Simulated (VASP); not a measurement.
# SnSe2 in VASP: notebook

SnSe2 is run at these levels: PBE; tasks: single point.

Everything below comes from runs of VASP 6.6.1. Logs are shortened: lines on timing, memory, paths and dates and some standing lists are left out, and cuts for length are marked.

## 1. The cell of the first run

The cell holds a sheet with vacuum, 6 atoms: a = 7.735 Å, b = 3.898 Å, c = 29.937 Å, α = 90.00°, β = 90.00°, γ = 120.26°.

## 2. Single point, PBE

Contents of INCAR:

```
SYSTEM = SnSe2
PREC     = Accurate       ! precision mode
ENCUT    = 520            ! plane-wave cutoff, eV
EDIFF    = 1E-6           ! SCF threshold, eV
ISMEAR   = 0              ! smearing method
SIGMA    = 0.1            ! smearing width, eV
LREAL    = .FALSE.        ! projectors in reciprocal space
LASPH    = .TRUE.         ! aspherical terms in the spheres
NELM     = 60             ! most SCF steps
ALGO     = Normal         ! electronic algorithm
ISIF     = 2              ! what is computed and relaxed
LWAVE    = .FALSE.        ! write WAVECAR
LCHARG   = .TRUE.         ! write CHGCAR
LDIPOL   = .TRUE.       
IDIPOL   = 3            
DIPOL    = 0.5 0.5 0.301
GGA      = PE             ! functional
LELF     = .TRUE.         ! ELF
LVHAR    = .TRUE.       
LVACPOTAV= .TRUE.       
NBANDS   = 35             ! bands
```

Contents of KPOINTS:

```
Automatic mesh
0
G
  4 4 1
  0 0 0
```

Contents of POSCAR:

```
SnSe2
1.0
    7.7350827545     -0.0347067412      0.0000000000
   -1.9487901029      3.3753559818      0.0000000000
    0.0000000000      0.0000000000     29.9369999200
Sn Se
2 4
Direct
    0.0001462755      0.0002136929      0.3006274920
    0.4999809720      0.0001904870      0.3006373408
    0.3325402156      0.3323946404      0.3537911407
    0.8326825599      0.3326535880      0.3537697660
    0.1673736164      0.6673041315      0.2474483601
    0.6672763607      0.6672434602      0.2475138599
```

Potentials or basis: VASP PAW PBE potentials, release 64 (Sn_d, Se).

Launch:

```console
> cat potpaw_PBE.64/Sn_d/POTCAR potpaw_PBE.64/Se/POTCAR > POTCAR
> mpirun -np 1 vasp_std > vasp.out
```

OUTCAR:

```text
SYSTEM = SnSe2
   PREC = Accurate
   ENCUT = 520
   EDIFF = 1E-6
   ISMEAR = 0
   LREAL = .FALSE.
   LASPH = .TRUE.
   NELM = 60
   ISIF = 2
   GGA = PE

 ion  position               nearest neighbor table
   1  0.000  0.000  0.301-   3 2.73   6 2.73   5 2.75   4 2.75   4 2.75   5 2.75
   2  0.500  0.000  0.301-   4 2.73   5 2.73   6 2.75   3 2.75   6 2.75   3 2.75
   3  0.333  0.332  0.354-   1 2.73   2 2.75   2 2.75
   4  0.833  0.333  0.354-   2 2.73   1 2.75   1 2.75
   5  0.167  0.667  0.247-   2 2.73   1 2.75   1 2.75
   6  0.667  0.667  0.248-   1 2.73   2 2.75   2 2.75

  Warning from LATTYP: Monoclinic adjustment (A1->A3, A2->A1, A3->A2)!
  Warning from LATTYP: Got some problem with cell dimensions!
  Tried to take original basis but could not verify dimensions!
  LATTYP: Found a simple monoclinic cell.
 ALAT       =     3.8975390786
 B/A-ratio  =     7.6810005792
 C/A-ratio  =     1.7142614650
 COS(beta)  =    -0.0000149554

  Lattice vectors:

 A1 = (  -1.9487901029,   3.3753559818,   0.0000000000)
 A2 = (   0.0000000000,   0.0000000000,  29.9369999200)
 A3 = (   5.7862926516,   3.3406492406,   0.0000000000)

Analysis of symmetry for initial positions (statically):
=====================================================================
 Subroutine PRICEL returns:
 Original cell was already a primitive cell.

 Routine SETGRP: Setting up the symmetry group for a
 simple monoclinic supercell.

 Subroutine GETGRP returns: Found  1 space group operations
 (whereof  1 operations were pure point group operations)
 out of a pool of  4 trial point group operations.

The static configuration has the point symmetry C_1 .

Analysis of symmetry for dynamics (positions and initial velocities):
=====================================================================
 Subroutine PRICEL returns:
 Original cell was already a primitive cell.

 Routine SETGRP: Setting up the symmetry group for a
 simple monoclinic supercell.

 Subroutine GETGRP returns: Found  1 space group operations
 (whereof  1 operations were pure point group operations)
 out of a pool of  4 trial point group operations.

The dynamic configuration has the point symmetry C_1 .

 Subroutine INISYM returns: Found  1 space group operations
 (whereof  1 operations are pure point group operations),
 and found     1 'primitive' translations

----------------------------------------------------------------------------------------

                                     Primitive cell

  volume of cell :     779.5901

  direct lattice vectors                    reciprocal lattice vectors
     7.735082754 -0.034706741  0.000000000     0.129616880  0.074835393  0.000000000
    -1.948790103  3.375355982  0.000000000     0.001332772  0.297034534  0.000000000
     0.000000000  0.000000000 29.936999920     0.000000000  0.000000000  0.033403481

  length of vectors
     7.735160617  3.897539079 29.936999920     0.149669207  0.297037524  0.033403481

  position of ions in fractional coordinates (direct lattice)
     0.000146276  0.000213693  0.300627492
     0.499980972  0.000190487  0.300637341
     0.332540216  0.332394640  0.353791141
     0.832682560  0.332653588  0.353769766
     0.167373616  0.667304132  0.247448360
     0.667276361  0.667243460  0.247513860

  ion indices of the primitive-cell ions
   primitive index   ion index
                 1           1
                 2           2
                 3           3
                 4           4
                 5           5
                 6           6

----------------------------------------------------------------------------------------

 KPOINTS: Automatic mesh

Automatic generation of k-mesh.
 Grid dimensions read from file:
 generate k-points for:    4    4    1

 Generating k-lattice:

  Cartesian coordinates                     Fractional coordinates (reciprocal lattice)
     0.032404220  0.018708848  0.000000000     0.250000000 -0.000000000  0.000000000
     0.000333193  0.074258634  0.000000000     0.000000000  0.250000000  0.000000000
     0.000000000  0.000000000  0.033403481     0.000000000  0.000000000  1.000000000

  Length of vectors
     0.037417302  0.074259381  0.033403481

  Shift w.r.t. Gamma in fractional coordinates (k-lattice)
     0.000000000  0.000000000  0.000000000

 Subroutine IBZKPT returns following result:
 ===========================================

 Found     10 irreducible k-points:

 Following reciprocal coordinates:
            Coordinates               Weight
  0.000000  0.000000  0.000000      1.000000
  0.250000 -0.000000  0.000000      2.000000
  0.500000 -0.000000  0.000000      1.000000
  0.000000  0.250000  0.000000      2.000000
  0.250000  0.250000  0.000000      2.000000
  0.500000  0.250000  0.000000      2.000000
 -0.250000  0.250000  0.000000      2.000000
  0.000000  0.500000  0.000000      1.000000
  0.250000  0.500000  0.000000      2.000000
  0.500000  0.500000  0.000000      1.000000
   k-points           NKPTS =     10   k-points in BZ     NKDIM =     10   number of bands    NBANDS=     35
   number of dos      NEDOS =    301   number of ions     NIONS =      6
   total plane-waves  NPLWV = 403200
   dimension x,y,z NGX =    60 NGY =   30 NGZ =  224
   dimension x,y,z NGXF=   120 NGYF=   60 NGZF=  448
   ions per type =               2   4
   NGX,Y,Z   is equivalent  to a cutoff of  12.90, 12.80, 12.44 a.u.
   NGXF,Y,Z  is equivalent  to a cutoff of  25.79, 25.59, 24.88 a.u.
 SYSTEM =  SnSe2
   PREC   = accura    normal or accurate (medium, high low for compatibility)
   ISTART =      0    job   : 0-new  1-cont  2-samecut
   ICHARG =      2    charge: 1-file 2-atom 10-const
   ISPIN  =      1    spin polarized calculation?
   LNONCOLLINEAR =      F non collinear calculations
   LSORBIT =      F    spin-orbit coupling
   LASPH  =      T    aspherical Exc in radial PAW
   ENCUT  =  520.0 eV  38.22 Ry    6.18 a.u.  14.38  7.25 55.66*2*pi/ulx,y,z
   NELM   =     60;   NELMIN=  2; NELMDL= -5     # of ELM steps
   EDIFF  = 0.1E-05   stopping-criterion for ELM
   LREAL  =      F    real-space projection
   EDIFFG = 0.1E-04   stopping-criterion for IOM
   NSW    =      0    number of steps for IOM
   IBRION =     -1    ionic relax: 0-MD 1-quasi-New 2-CG
   NFREE  =      0    steps in history (QN), initial steepest desc. (CG)
   ISIF   =      2    stress and relaxation
   ISYM   =      2    0-nonsym 1-usesym 2-fastsym
   POTIM  = 0.5000    time-step for ionic-motion
   TEBEG  =    0.0;   TEEND  =   0.0 temperature during run
   PSTRESS=    0.0 pullay stress
   NELECT =      52.0000    total number of electrons
   NUPDOWN=      -1.0000    fix difference up-down
   EMIN   =  10.00;   EMAX   =-10.00  energy-range for DOS
   EFERMI =   0.00;   METHOD = LEGACY
   ISMEAR =     0;   SIGMA  =   0.10  broadening in eV -4-tet -1-fermi 0-gaus
   EFERMI_NEDOS =   21; number of points for ismear=-14 and -15
   IALGO  =     38    algorithm
   IMIX   =      4    mixing-type and parameters
     AMIX     =   0.40;   BMIX     =  1.00
     AMIX_MAG =   1.60;   BMIX_MAG =  1.00
  volume/ion in A,a.u.               =     129.93       876.82
  Fermi-wavevector in a.u.,A,eV,Ry     =   0.663927  1.254641  5.997440  0.440799
  Thomas-Fermi vector in A             =   1.737457
   LORBIT       =      0    0 simple, 1 ext, 2 COOP (PROOUT), +10 PAW based schemes
   GGA     = PE    functional components
   LHFCALC =     F    Hartree Fock is set to
   AEXX    =    0.0000 exact exchange contribution
   IVDW    =     0    specifies the selected vdW correction
   LEPSILON=     F    determine dielectric tensor
   LRPA    =     F    only Hartree local field effects (RPA)
 non-spin polarized calculation
 Gauss-broadening in eV      SIGMA  =   0.10
  energy-cutoff  :      520.00
  volume of cell :      779.59
 maximum number of plane-waves:     21029
 NGX is ok and might be reduce to    60

 dipolmoment           0.000000      0.000000      0.000044 electrons x Angstroem

 number of electron      51.9999995 magnetization

 dipolmoment           0.000000      0.000000     -0.000022 electrons x Angstroem

 Free energy of the ion-electron system (eV)
  ---------------------------------------------------
  ext. energy  EPLUGINS =         0.00000000
  ---------------------------------------------------
  free energy    TOTEN  =       -23.65921000 eV

  energy without entropy =      -23.65920999  energy(sigma->0) =      -23.65920999

 E-fermi :  -3.6860     XC(G=0):  -2.2754

 val. band max:       -4.0741756945   @ k =   0.2500  -0.0000   0.0000
 cond. band min:      -3.3068176403   @ k =   0.0000   0.0000   0.0000
 fundamental gap:      0.7673580542
 Fermi energy:        -3.6859982448

 k-point     1 :       0.0000    0.0000    0.0000
  band No.  band energies     occupation
      1     -25.2085      2.00000
      2     -25.1699      2.00000
      3     -25.1654      2.00000
      4     -25.1508      2.00000
      5     -25.1502      2.00000
      6     -25.1382      2.00000
[... 27 lines left out ...]
     34       1.5985      0.00000
     35       1.6340      0.00000

 k-point     2 :       0.2500   -0.0000    0.0000
  band No.  band energies     occupation
      1     -25.2015      2.00000
      2     -25.1704      2.00000
      3     -25.1651      2.00000
      4     -25.1510      2.00000
      5     -25.1485      2.00000
      6     -25.1368      2.00000
[... 27 lines left out ...]
     34       1.5951      0.00000
     35       1.7663      0.00000

 k-point     3 :       0.5000   -0.0000    0.0000
  band No.  band energies     occupation
      1     -25.1852      2.00000
      2     -25.1850      2.00000
      3     -25.1560      2.00000
      4     -25.1556      2.00000
      5     -25.1429      2.00000
      6     -25.1425      2.00000
[... 27 lines left out ...]
     34       1.4401      0.00000
     35       2.1221      0.00000

 k-point     4 :       0.0000    0.2500    0.0000
  band No.  band energies     occupation
      1     -25.1927      2.00000
      2     -25.1885      2.00000
      3     -25.1635      2.00000
      4     -25.1533      2.00000
      5     -25.1385      2.00000
      6     -25.1379      2.00000
[... 27 lines left out ...]
     34       2.0305      0.00000
     35       2.1113      0.00000

 k-point     5 :       0.2500    0.2500    0.0000
  band No.  band energies     occupation
      1     -25.1939      2.00000
      2     -25.1937      2.00000
      3     -25.1550      2.00000
      4     -25.1550      2.00000
      5     -25.1398      2.00000
      6     -25.1397      2.00000
[... 27 lines left out ...]
     34       1.5703      0.00000
     35       2.4927      0.00000

 k-point     6 :       0.5000    0.2500    0.0000
  band No.  band energies     occupation
      1     -25.1927      2.00000
      2     -25.1885      2.00000
      3     -25.1635      2.00000
      4     -25.1533      2.00000
      5     -25.1386      2.00000
      6     -25.1379      2.00000
[... 27 lines left out ...]
     34       2.0305      0.00000
     35       2.1113      0.00000

 k-point     7 :      -0.2500    0.2500    0.0000
  band No.  band energies     occupation
      1     -25.1898      2.00000
      2     -25.1821      2.00000
      3     -25.1696      2.00000
      4     -25.1579      2.00000
      5     -25.1379      2.00000
      6     -25.1317      2.00000
[... 27 lines left out ...]
     34       2.1375      0.00000
     35       2.2418      0.00000

 k-point     8 :       0.0000    0.5000    0.0000
  band No.  band energies     occupation
      1     -25.2109      2.00000
      2     -25.2106      2.00000
      3     -25.1498      2.00000
      4     -25.1497      2.00000
      5     -25.1452      2.00000
      6     -25.1451      2.00000
[... 27 lines left out ...]
     34       1.6819      0.00000
     35       1.7001      0.00000

 k-point     9 :       0.2500    0.5000    0.0000
  band No.  band energies     occupation
      1     -25.2034      2.00000
      2     -25.2030      2.00000
      3     -25.1553      2.00000
      4     -25.1552      2.00000
      5     -25.1413      2.00000
      6     -25.1413      2.00000
[... 27 lines left out ...]
     34       1.6279      0.00000
     35       2.1712      0.00000

 k-point    10 :       0.5000    0.5000    0.0000
  band No.  band energies     occupation
      1     -25.1927      2.00000
      2     -25.1923      2.00000
      3     -25.1644      2.00000
      4     -25.1642      2.00000
      5     -25.1322      2.00000
      6     -25.1319      2.00000
[... 27 lines left out ...]
     34       2.1022      0.00000
     35       3.4341      0.00000

------------------------ aborting loop because EDIFF is reached ----------------------------------------

  FORCE on cell =-STRESS in cart. coord.  units (eV):
  Direction    XX          YY          ZZ          XY          YZ          ZX
  --------------------------------------------------------------------------------------
  -------------------------------------------------------------------------------------
  Total        0.0407331      0.0373907      0.0295672      0.0038008      0.0168832      0.0266654
  in kB        0.0837127      0.0768436      0.0607652      0.0078113      0.0346976      0.0548014
  external PRESSURE =       0.0737738 kB  Pullay stress =       0.0000000 kB

 VOLUME and BASIS-vectors are now :
 -----------------------------------------------------------------------------
  energy-cutoff  :      520.00
  volume of cell :      779.59
      direct lattice vectors                 reciprocal lattice vectors
     7.735082754 -0.034706741  0.000000000     0.129616880  0.074835393  0.000000000
    -1.948790103  3.375355982  0.000000000     0.001332772  0.297034534  0.000000000
     0.000000000  0.000000000 29.936999920     0.000000000  0.000000000  0.033403481

 POSITION                                       TOTAL-FORCE (eV/Angst)
 -----------------------------------------------------------------------------------
      0.00072      0.00072      8.99989        -0.005171     -0.005280     -0.001596
      3.86702     -0.01671      9.00018         0.003323     -0.004143      0.001496
      1.92446      1.11041     10.59145         0.005118      0.006623      0.008127
      5.79260      1.09392     10.59081         0.004186      0.003389      0.008392
     -0.00579      2.24658      7.40786        -0.004262     -0.001146     -0.003902
      3.86112      2.22903      7.40982        -0.003195      0.000557     -0.012516
 -----------------------------------------------------------------------------------
    total drift:                                0.000133      0.000040      0.002295

  FREE ENERGIE OF THE ION-ELECTRON SYSTEM (eV)
  ---------------------------------------------------
  free  energy   TOTEN  =       -23.6592099952 eV

  energy  without entropy=      -23.6592099912  energy(sigma->0) =      -23.65920999

 vacuum level on the upper side and lower side of the slab         2.000         2.000
```

Run time: 15 min. Hardware: 1 thread of Intel Xeon Platinum 8259CL at 2.50GHz (Skylake/Cascade Lake), shared host; peak memory 0.9 GiB.

What came out:

| Item | Value |
| --- | --- |
| Free energy | -23.6592 eV |
| Largest force | 0.013 eV/Å |
| Band gap on the k mesh | 0.77 eV |

Forces on the atoms (eV/Å):
```
Sn  -0.005 -0.005 -0.002
Sn   0.003 -0.004  0.001
Se   0.005  0.007  0.008
Se   0.004  0.003  0.008
Se  -0.004 -0.001 -0.004
Se  -0.003  0.001 -0.013
```

Caveat: semilocal functionals underestimate gaps, and a narrow one can read as zero; spin-orbit coupling is left out, which moves the levels of the heavy elements.

## 3. Single point, PBE

This run uses another cell than the first one.

Contents of INCAR:

```
SYSTEM = SnSe2
PREC = Accurate
ENCUT = 520
EDIFF = 1E-6
ISMEAR = 0
SIGMA = 0.1
LREAL = .FALSE.
LASPH = .TRUE.
NELM = 100
ALGO = Normal
ISIF = 2
LWAVE = .FALSE.
LCHARG = .FALSE.
LDIPOL = .TRUE.
IDIPOL = 3
DIPOL = 0.5 0.5 0.301
GGA = PE
NBANDS = 35
```

KPOINTS is that of step 2.

Contents of POSCAR:

```
SnSe2
1.0
    7.8888305971     -0.0762575648      0.0000000000
   -2.0052276233      3.4710781409      0.0000000000
    0.0000000000      0.0000000000     29.9369999200
Sn Se
2 4
Direct
    0.0047988709      0.0073852432      0.3012587279
    0.5034599867      0.0113541870      0.3010720038
    0.3207559685      0.3085088549      0.3539703008
    0.8361626427      0.3176725706      0.3556499366
    0.1706056012      0.6854894366      0.2461800937
    0.6642169300      0.6695897076      0.2456568967
```

Potentials or basis: VASP PAW PBE potentials, release 64 (Sn_d, Se).

Launch:

```console
> cat potpaw_PBE.64/Sn_d/POTCAR potpaw_PBE.64/Se/POTCAR > POTCAR
> mpirun -np 1 vasp_std > vasp.out
```

Wall time 16 min (1 thread of Intel Xeon Platinum 8259CL at 2.50GHz (Skylake/Cascade Lake), shared host); peak memory 0.93 GiB.

It converged, with:

```yaml
Free_energy: -23.4741 eV
Largest_force: 0.783 eV/Å
Band_gap_on_the_k_mesh: 0.63 eV
```

Forces on the atoms (eV/Å):
```
Sn  -0.239 -0.186 -0.514
Sn   0.001 -0.133 -0.243
Se   0.335  0.355 -0.074
Se  -0.236  0.049 -0.505
Se   0.012 -0.135  0.565
Se   0.127  0.051  0.771
```

Levels at points of the mesh, in eV from the valence-band top:
| k point | band 22 | band 23 | band 24 | band 25 | band 26 | band 27 | band 28 | band 29 | band 30 | band 31 |
| --- | --- | --- | --- | --- | --- | --- | --- | --- | --- | --- |
| (0.00, 0.00, 0.00) | -0.53 | -0.37 | -0.26 | -0.11 | 0.00 | 0.63 | 1.23 | 2.90 | 3.83 | 4.22 |
| (0.50, 0.00, 0.00) | -1.34 | -0.69 | -0.64 | -0.13 | -0.11 | 1.51 | 1.68 | 3.73 | 3.84 | 5.03 |
| (0.00, 0.50, 0.00) | -1.78 | -0.65 | -0.52 | -0.26 | -0.21 | 0.66 | 0.80 | 3.97 | 4.04 | 5.12 |
| (0.50, 0.50, 0.00) | -2.14 | -0.99 | -0.98 | -0.40 | -0.37 | 1.69 | 1.75 | 4.68 | 4.75 | 5.23 |

Caveat: semilocal functionals underestimate gaps, and a narrow one can read as zero; spin-orbit coupling is left out, which moves the levels of the heavy elements.
